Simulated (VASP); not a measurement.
# TiPdSe2 (P4/mmm) in VASP: single point with PBE+U

Aim: the single point of TiPdSe2 with PBE+U.

Everything below comes from runs of VASP 6.6.1. Logs are shortened: lines on timing, memory, paths and dates and some standing lists are left out, and cuts for length are marked.

### Step 1. The cell of the first run

The structure is tetragonal, space group P4/mmm (No. 123). Conventional cell: a = 3.232 Å, b = 3.232 Å, c = 6.544 Å, α = 90.00°, β = 90.00°, γ = 90.00°. Within 3.6 Å of Ti (site symmetry 4/mmm) lie 8 Se at 2.74 Å and 4 Ti at 3.23 Å and 2 Pd at 3.27 Å. Within 3.8 Å of Pd (site symmetry 4/mmm) lie 8 Se at 2.89 Å and 4 Pd at 3.23 Å and 2 Ti at 3.27 Å. Se (site symmetry 4mm) has 4 Ti at 2.74 Å and 4 Pd at 2.89 Å and 6 Se at 3.01 to 3.53 Å within 3.6 Å.

### Step 2. Single point, PBE+U

INCAR reads:

```
SYSTEM = TiPdSe2
  PREC = Accurate
  ENCUT = 500
  EDIFF = 1E-6
  ISMEAR = 0
  SIGMA = 0.1
  LREAL = .False.
  LASPH = .True.
  NELM = 200
  ALGO = Normal
  ISIF = 2
  LWAVE = .False.
  LCHARG = .False.
  LMAXMIX = 4
  LDAU = .True.
  LDAUTYPE = 2
  LDAUL = -1 2 -1
  LDAUU = 0 5 0
  LDAUJ = 0 0 0
  LDAUPRINT = 1
  GGA = PE
  NBANDS = 25
  GGA_COMPAT = .False.
```

KPOINTS reads:

```
regular mesh
0
Gamma
  14 14 8
  0 0 0
```

POSCAR reads:

```
TiPdSe2
1.0
    3.2322233389      0.0000000000      0.0000000000
    0.0000000000      3.2322233389      0.0000000000
    0.0000000000      0.0000000000      6.5438087323
Ti Pd Se
1 1 2
Direct
    0.5000000000      0.5000000000      0.0000000000
    0.5000000000      0.5000000000      0.5000000000
    0.0000000000      0.0000000000      0.7698167909
    0.0000000000      0.0000000000      0.2301832091
```

Potentials or basis: VASP PAW PBE potentials, release 64 (Ti_sv, Pd, Se).

Command:

```sh
cat potpaw_PBE.64/Ti_sv/POTCAR potpaw_PBE.64/Pd/POTCAR potpaw_PBE.64/Se/POTCAR > POTCAR
mpirun -np 1 vasp_std > vasp.out
```

OUTCAR:

```text
SYSTEM = TiPdSe2
   PREC = Accurate
   ENCUT = 500
   EDIFF = 1E-6
   ISMEAR = 0
   LREAL = .False.
   LASPH = .True.
   NELM = 200
   ISIF = 2
   GGA = PE

 ion  position               nearest neighbor table
   1  0.500  0.500  0.000-   3 2.74   4 2.74   3 2.74   4 2.74   3 2.74   4 2.74   3 2.74   4 2.74

   2  0.500  0.500  0.500-   3 2.89   4 2.89   3 2.89   4 2.89   3 2.89   4 2.89   3 2.89   4 2.89

   3  0.000  0.000  0.770-   1 2.74   1 2.74   1 2.74   1 2.74   2 2.89   2 2.89   2 2.89   2 2.89

   4  0.000  0.000  0.230-   1 2.74   1 2.74   1 2.74   1 2.74   2 2.89   2 2.89   2 2.89   2 2.89

  LATTYP: Found a simple tetragonal cell.
 ALAT       =     3.2322233389
 C/A-ratio  =     2.0245533944

  Lattice vectors:

 A1 = (   3.2322233389,   0.0000000000,   0.0000000000)
 A2 = (   0.0000000000,   3.2322233389,   0.0000000000)
 A3 = (   0.0000000000,   0.0000000000,   6.5438087323)

Analysis of symmetry for initial positions (statically):
=====================================================================
 Subroutine PRICEL returns:
 Original cell was already a primitive cell.

 Routine SETGRP: Setting up the symmetry group for a
 simple tetragonal supercell.

 Subroutine GETGRP returns: Found 16 space group operations
 (whereof 16 operations were pure point group operations)
 out of a pool of 16 trial point group operations.

The static configuration has the point symmetry D_4h.

Analysis of symmetry for dynamics (positions and initial velocities):
=====================================================================
 Subroutine PRICEL returns:
 Original cell was already a primitive cell.

 Routine SETGRP: Setting up the symmetry group for a
 simple tetragonal supercell.

 Subroutine GETGRP returns: Found 16 space group operations
 (whereof 16 operations were pure point group operations)
 out of a pool of 16 trial point group operations.

The dynamic configuration has the point symmetry D_4h.

 Subroutine INISYM returns: Found 16 space group operations
 (whereof 16 operations are pure point group operations),
 and found     1 'primitive' translations

----------------------------------------------------------------------------------------

                                     Primitive cell

  volume of cell :      68.3649

  direct lattice vectors                    reciprocal lattice vectors
     3.232223339  0.000000000  0.000000000     0.309384561  0.000000000  0.000000000
     0.000000000  3.232223339  0.000000000     0.000000000  0.309384561  0.000000000
     0.000000000  0.000000000  6.543808732     0.000000000  0.000000000  0.152816202

  length of vectors
     3.232223339  3.232223339  6.543808732     0.309384561  0.309384561  0.152816202

  position of ions in fractional coordinates (direct lattice)
     0.500000000  0.500000000  0.000000000
     0.500000000  0.500000000  0.500000000
     0.000000000  0.000000000  0.769816791
     0.000000000  0.000000000  0.230183209

  ion indices of the primitive-cell ions
   primitive index   ion index
                 1           1
                 2           2
                 3           3
                 4           4

----------------------------------------------------------------------------------------

 KPOINTS: regular mesh

Automatic generation of k-mesh.
 Grid dimensions read from file:
 generate k-points for:   14   14    8

 Generating k-lattice:

  Cartesian coordinates                     Fractional coordinates (reciprocal lattice)
     0.022098897  0.000000000  0.000000000     0.071428571  0.000000000  0.000000000
     0.000000000  0.022098897  0.000000000     0.000000000  0.071428571  0.000000000
     0.000000000  0.000000000  0.019102025     0.000000000  0.000000000  0.125000000

  Length of vectors
     0.022098897  0.022098897  0.019102025

  Shift w.r.t. Gamma in fractional coordinates (k-lattice)
     0.000000000  0.000000000  0.000000000

 Subroutine IBZKPT returns following result:
 ===========================================

 Found    180 irreducible k-points:

 Following reciprocal coordinates:
            Coordinates               Weight
  0.000000  0.000000  0.000000      1.000000
  0.071429  0.000000  0.000000      4.000000
  0.142857  0.000000  0.000000      4.000000
  0.214286  0.000000  0.000000      4.000000
  0.285714  0.000000  0.000000      4.000000
  0.357143  0.000000  0.000000      4.000000
[... 16 lines left out ...]
  0.285714  0.214286  0.000000      8.000000
  0.357143  0.214286  0.000000      8.000000
 [... further k-points ...]
   k-points           NKPTS =    180   k-points in BZ     NKDIM =    180   number of bands    NBANDS=     25
   number of dos      NEDOS =    301   number of ions     NIONS =      4
   total plane-waves  NPLWV =  27648
   dimension x,y,z NGX =    24 NGY =   24 NGZ =   48
   dimension x,y,z NGXF=    48 NGYF=   48 NGZF=   96
   ions per type =               1   1   2
   NGX,Y,Z   is equivalent  to a cutoff of  12.34, 12.34, 12.19 a.u.
   NGXF,Y,Z  is equivalent  to a cutoff of  24.69, 24.69, 24.39 a.u.
 SYSTEM =  TiPdSe2
   PREC   = accura    normal or accurate (medium, high low for compatibility)
   ISTART =      0    job   : 0-new  1-cont  2-samecut
   ICHARG =      2    charge: 1-file 2-atom 10-const
   ISPIN  =      1    spin polarized calculation?
   LNONCOLLINEAR =      F non collinear calculations
   LSORBIT =      F    spin-orbit coupling
   LASPH  =      T    aspherical Exc in radial PAW
   ENCUT  =  500.0 eV  36.75 Ry    6.06 a.u.   5.89  5.89 11.93*2*pi/ulx,y,z
   NELM   =    200;   NELMIN=  2; NELMDL= -5     # of ELM steps
   EDIFF  = 0.1E-05   stopping-criterion for ELM
   LREAL  =      F    real-space projection
   EDIFFG = 0.1E-04   stopping-criterion for IOM
   NSW    =      0    number of steps for IOM
   IBRION =     -1    ionic relax: 0-MD 1-quasi-New 2-CG
   NFREE  =      0    steps in history (QN), initial steepest desc. (CG)
   ISIF   =      2    stress and relaxation
   ISYM   =      2    0-nonsym 1-usesym 2-fastsym
   POTIM  = 0.5000    time-step for ionic-motion
   TEBEG  =    0.0;   TEEND  =   0.0 temperature during run
   PSTRESS=    0.0 pullay stress
   NELECT =      34.0000    total number of electrons
   NUPDOWN=      -1.0000    fix difference up-down
   EMIN   =  10.00;   EMAX   =-10.00  energy-range for DOS
   EFERMI =   0.00;   METHOD = LEGACY
   ISMEAR =     0;   SIGMA  =   0.10  broadening in eV -4-tet -1-fermi 0-gaus
   EFERMI_NEDOS =   21; number of points for ismear=-14 and -15
   IALGO  =     38    algorithm
   IMIX   =      4    mixing-type and parameters
     AMIX     =   0.40;   BMIX     =  1.00
     AMIX_MAG =   1.60;   BMIX_MAG =  1.00
  volume/ion in A,a.u.               =      17.09       115.34
  Fermi-wavevector in a.u.,A,eV,Ry     =   1.297050  2.451069 22.889605  1.682339
  Thomas-Fermi vector in A             =   2.428467
   LORBIT       =      0    0 simple, 1 ext, 2 COOP (PROOUT), +10 PAW based schemes
 LDA+U is selected, type is set to LDAUTYPE =  2
   angular momentum for each species LDAUL =    -1    2   -1
   U (eV)           for each species LDAUU =   0.0  5.0  0.0
   J (eV)           for each species LDAUJ =   0.0  0.0  0.0
   GGA     = PE    functional components
   LHFCALC =     F    Hartree Fock is set to
   AEXX    =    0.0000 exact exchange contribution
   IVDW    =     0    specifies the selected vdW correction
   LEPSILON=     F    determine dielectric tensor
   LRPA    =     F    only Hartree local field effects (RPA)
 non-spin polarized calculation
 Gauss-broadening in eV      SIGMA  =   0.10
  energy-cutoff  :      500.00
  volume of cell :       68.36
 maximum number of plane-waves:      1784
 NGX is ok and might be reduce to    24
   NGX = 11   NGY = 11   NGZ = 23

atom =   2  type =  2  l = 2

 onsite density matrix

spin component  1

  0.9376 -0.0000  0.0000 -0.0000  0.0000
 -0.0000  0.9300 -0.0000  0.0000  0.0000
  0.0000 -0.0000  0.9129  0.0000  0.0000
 -0.0000  0.0000  0.0000  0.9300  0.0000
  0.0000  0.0000  0.0000  0.0000  0.9415

spin component  2

  0.9376 -0.0000  0.0000 -0.0000  0.0000
 -0.0000  0.9300 -0.0000  0.0000  0.0000
  0.0000 -0.0000  0.9129  0.0000  0.0000
 -0.0000  0.0000  0.0000  0.9300  0.0000
  0.0000  0.0000  0.0000  0.0000  0.9415

 occupancies and eigenvectors

  o =  0.9129  v =  0.0000  0.0000  1.0000 -0.0000 -0.0000  0.0000  0.0000  0.0000  0.0000  0.0000      0.0000  0.0000  0.0000  0.0000  0.0000  0.0000  0.0000  0.0000  0.0000  0.0000
  o =  0.9129  v =  0.0000  0.0000  0.0000  0.0000  0.0000  0.0000  0.0000  1.0000 -0.0000 -0.0000      0.0000  0.0000  0.0000  0.0000  0.0000  0.0000  0.0000  0.0000  0.0000  0.0000
  o =  0.9300  v =  0.0000 -0.5229  0.0000  0.8524  0.0000  0.0000  0.0000  0.0000  0.0000  0.0000      0.0000  0.0000  0.0000  0.0000  0.0000  0.0000  0.0000  0.0000  0.0000  0.0000
  o =  0.9300  v =  0.0000  0.0000  0.0000  0.0000  0.0000  0.0000 -0.5229  0.0000  0.8524  0.0000      0.0000  0.0000  0.0000  0.0000  0.0000  0.0000  0.0000  0.0000  0.0000  0.0000
  o =  0.9300  v =  0.0000  0.0000  0.0000  0.0000  0.0000  0.0000  0.8524  0.0000  0.5229 -0.0000      0.0000  0.0000  0.0000  0.0000  0.0000  0.0000  0.0000  0.0000  0.0000  0.0000
  o =  0.9300  v =  0.0000  0.8524  0.0000  0.5229 -0.0000  0.0000  0.0000  0.0000  0.0000  0.0000      0.0000  0.0000  0.0000  0.0000  0.0000  0.0000  0.0000  0.0000  0.0000  0.0000
  o =  0.9376  v =  1.0000  0.0000  0.0000  0.0000  0.0000  0.0000  0.0000  0.0000  0.0000  0.0000      0.0000  0.0000  0.0000  0.0000  0.0000  0.0000  0.0000  0.0000  0.0000  0.0000
  o =  0.9376  v =  0.0000  0.0000  0.0000  0.0000  0.0000  1.0000  0.0000  0.0000  0.0000  0.0000      0.0000  0.0000  0.0000  0.0000  0.0000  0.0000  0.0000  0.0000  0.0000  0.0000
  o =  0.9415  v =  0.0000  0.0000  0.0000  0.0000  0.0000  0.0000 -0.0000 -0.0000  0.0000 -1.0000      0.0000  0.0000  0.0000  0.0000  0.0000  0.0000  0.0000  0.0000  0.0000  0.0000
  o =  0.9415  v =  0.0000 -0.0000 -0.0000  0.0000 -1.0000  0.0000  0.0000  0.0000  0.0000  0.0000      0.0000  0.0000  0.0000  0.0000  0.0000  0.0000  0.0000  0.0000  0.0000  0.0000

 number of electron      34.0000001 magnetization

 Free energy of the ion-electron system (eV)
  ---------------------------------------------------
  ext. energy  EPLUGINS =         0.00000000
  ---------------------------------------------------
  free energy    TOTEN  =       -19.85379508 eV

  energy without entropy =      -19.83669607  energy(sigma->0) =      -19.84524557

 E-fermi :   7.6825     XC(G=0): -11.5647

 val. band max:        7.6814430159   @ k =   0.5000   0.2143   0.3750
 cond. band min:       7.6843298846   @ k =   0.3571   0.1429   0.0000
 fundamental gap:      0.0028868688
 Fermi energy:         7.6825230407

 k-point     1 :       0.0000    0.0000    0.0000
  band No.  band energies     occupation
      1     -49.6288      2.00000
      2     -25.9668      2.00000
      3     -25.7933      2.00000
      4     -25.7933      2.00000
      5      -7.3370      2.00000
      6      -5.9056      2.00000
[... 17 lines left out ...]
     24      13.5425      0.00000
     25      14.7448      0.00000

 k-point     2 :       0.0714    0.0000    0.0000
  band No.  band energies     occupation
      1     -49.6282      2.00000
      2     -25.9658      2.00000
      3     -25.8005      2.00000
      4     -25.7926      2.00000
      5      -7.2853      2.00000
      6      -5.8764      2.00000
[... 17 lines left out ...]
     24      13.9752      0.00000
     25      15.0785      0.00000

 k-point     3 :       0.1429    0.0000    0.0000
  band No.  band energies     occupation
      1     -49.6266      2.00000
      2     -25.9630      2.00000
      3     -25.8208      2.00000
      4     -25.7907      2.00000
      5      -7.1349      2.00000
      6      -5.7926      2.00000
[... 552 lines left out ...]
 k-point    23 :       0.2857    0.2143    0.0000
  band No.  band energies     occupation
      1     -49.6171      2.00000
      2     -25.9477      2.00000
      3     -25.8744      2.00000
      4     -25.8386      2.00000
      5      -6.2738      2.00000
      6      -5.1848      2.00000
[... 17 lines left out ...]
     24      14.1657      0.00000
     25      14.8032      0.00000

 k-point    24 :       0.3571    0.2143    0.0000
  band No.  band energies     occupation
      1     -49.6148      2.00000
      2     -25.9440      2.00000
      3     -25.9023      2.00000
      4     -25.8351      2.00000
      5      -6.0250      2.00000
      6      -4.9996      2.00000
[... 17 lines left out ...]
     24      13.8298      0.00000
     25      14.7425      0.00000

 [... further k-points ...]

------------------------ aborting loop because EDIFF is reached ----------------------------------------

  FORCE on cell =-STRESS in cart. coord.  units (eV):
  Direction    XX          YY          ZZ          XY          YZ          ZX
  --------------------------------------------------------------------------------------
  -------------------------------------------------------------------------------------
  Total       -0.5059368     -0.5059368     -0.4727081      0.0000000      0.0000000      0.0000000
  in kB      -11.8569660    -11.8569660    -11.0782280      0.0000000      0.0000000      0.0000000
  external PRESSURE =     -11.5973866 kB  Pullay stress =       0.0000000 kB

 VOLUME and BASIS-vectors are now :
 -----------------------------------------------------------------------------
  energy-cutoff  :      500.00
  volume of cell :       68.36
      direct lattice vectors                 reciprocal lattice vectors
     3.232223339  0.000000000  0.000000000     0.309384561  0.000000000  0.000000000
     0.000000000  3.232223339  0.000000000     0.000000000  0.309384561  0.000000000
     0.000000000  0.000000000  6.543808732     0.000000000  0.000000000  0.152816202

 POSITION                                       TOTAL-FORCE (eV/Angst)
 -----------------------------------------------------------------------------------
      1.61611      1.61611      0.00000         0.000000      0.000000      0.000000
      1.61611      1.61611      3.27190         0.000000      0.000000      0.000000
      0.00000      0.00000      5.03753         0.000000     -0.000000     -0.088300
      0.00000      0.00000      1.50627        -0.000000     -0.000000      0.088300
 -----------------------------------------------------------------------------------
    total drift:                                0.000000     -0.000000     -0.000000

  FREE ENERGIE OF THE ION-ELECTRON SYSTEM (eV)
  ---------------------------------------------------
  free  energy   TOTEN  =       -19.8537950757 eV

  energy  without entropy=      -19.8366960731  energy(sigma->0) =      -19.84524557
```

It took 6.2 min on 1 thread of Intel Xeon 8259CL, shared host; peak memory 0.42 GiB.

What came out:

* Free energy: -19.8538 eV
* Pressure: -1.2 GPa
* Largest force: 0.088 eV/Å
* Band gap on the k mesh: zero (bands 17 and 18 overlap by 1.28 eV)

Forces in eV/Å, atoms in the order of the input:
```
Ti   0.000  0.000  0.000
Pd   0.000  0.000  0.000
Se   0.000  0.000 -0.088
Se   0.000  0.000  0.088
```

Levels at points of the mesh, in eV from the Fermi level:
| k point | band 13 | band 14 | band 15 | band 16 | band 17 | band 18 | band 19 | band 20 | band 21 | band 22 |
| --- | --- | --- | --- | --- | --- | --- | --- | --- | --- | --- |
| (0.00, 0.00, 0.00) | -1.13 | -0.92 | -0.92 | -0.85 | -0.54 | -0.54 | 1.08 | 1.46 | 2.95 | 3.41 |
| (0.50, 0.00, 0.00) | -2.52 | -2.15 | -1.27 | -0.44 | -0.23 | 0.71 | 1.01 | 2.10 | 3.17 | 3.40 |
| (0.50, 0.50, 0.00) | -1.90 | -1.90 | -1.52 | -1.26 | 0.74 | 0.77 | 2.35 | 3.10 | 3.10 | 3.24 |
| (0.00, 0.00, 0.50) | -2.09 | -1.51 | -1.51 | -1.17 | 0.19 | 0.19 | 0.88 | 1.46 | 2.92 | 2.92 |
| (0.50, 0.00, 0.50) | -2.49 | -1.69 | -1.49 | -1.03 | -0.55 | 0.92 | 1.22 | 1.97 | 2.15 | 3.17 |
| (0.50, 0.50, 0.50) | -2.74 | -1.80 | -1.80 | -1.52 | 0.02 | 1.24 | 1.75 | 1.75 | 2.35 | 3.05 |

Eigenvalues of the final occupation matrices:
| site | spin | trace | eigenvalues |
| --- | --- | --- | --- |
| site 2 d | 1 | 4.65 | 0.91 0.93 0.93 0.94 0.94 |
| site 2 d | 2 | 4.65 | 0.91 0.93 0.93 0.94 0.94 |

Caveat: U without spin polarisation on a metal has little footing.
